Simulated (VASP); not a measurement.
## PrAl3Mo2: single point with PBE

PrAl3Mo2:

```
CELL_PARAMETERS angstrom
5.91473 0.00000 0.00000
-2.95737 5.12231 0.00000
0.00000 0.00000 3.85786
ATOMIC_POSITIONS crystal
Pr 0.00000 0.00000 0.00000
Al 0.50000 0.50000 0.50000
Al 0.50000 0.00000 0.50000
Al 0.00000 0.50000 0.50000
Mo 0.66667 0.33333 0.00000
Mo 0.33333 0.66667 0.00000
```

The cell was generated, and may not be a known phase.

```json
{
  "Program": "VASP 6.6.1",
  "Task": "single point",
  "Functional": "PBE",
  "Potentials or basis": "VASP PAW PBE potentials, release 64 (Pr_3, Al, Mo_sv), 4f in core",
  "Cutoff": "500 eV",
  "k mesh": "3 × 3 × 4",
  "Occupations": "gaussian, width 0.1 eV",
  "Spin": "no spin polarisation"
}
```

```json
{
 "Pressure": "1.7 GPa",
 "Band gap on the k mesh": "zero (bands 24 and 25 overlap by 0.42 eV)"
}
```

Stress tensor (GPa, compression positive):
```
-0.21  0.00  0.00
 0.00 -0.21  0.00
 0.00  0.00  5.46
```

Levels at points of the mesh, in eV from the Fermi level:
```csv
k point,band 20,band 21,band 22,band 23,band 24,band 25,band 26,band 27,band 28,band 29
"(0.00, 0.00, 0.00)",-1.66,-1.66,-0.74,-0.50,-0.50,-0.13,-0.13,1.63,1.86,1.86
"(0.00, 0.00, 0.50)",-1.74,-1.74,-0.46,-0.46,0.17,0.45,0.81,0.81,0.95,0.95
```

Run time: 29 s on 1 thread of Intel(R) Xeon(R) Platinum 8559C (Emerald Rapids) (shared host), peak memory 0.25 GiB.

Caveat: the k points lie up to 0.41 Å⁻¹ apart; spin-orbit coupling is left out, which moves the levels of the heavy elements; the 4f electrons are frozen in the core, so they carry no moment and show no levels. Spin polarisation is off, so any magnetic state and its effect on volume and gap are missing.
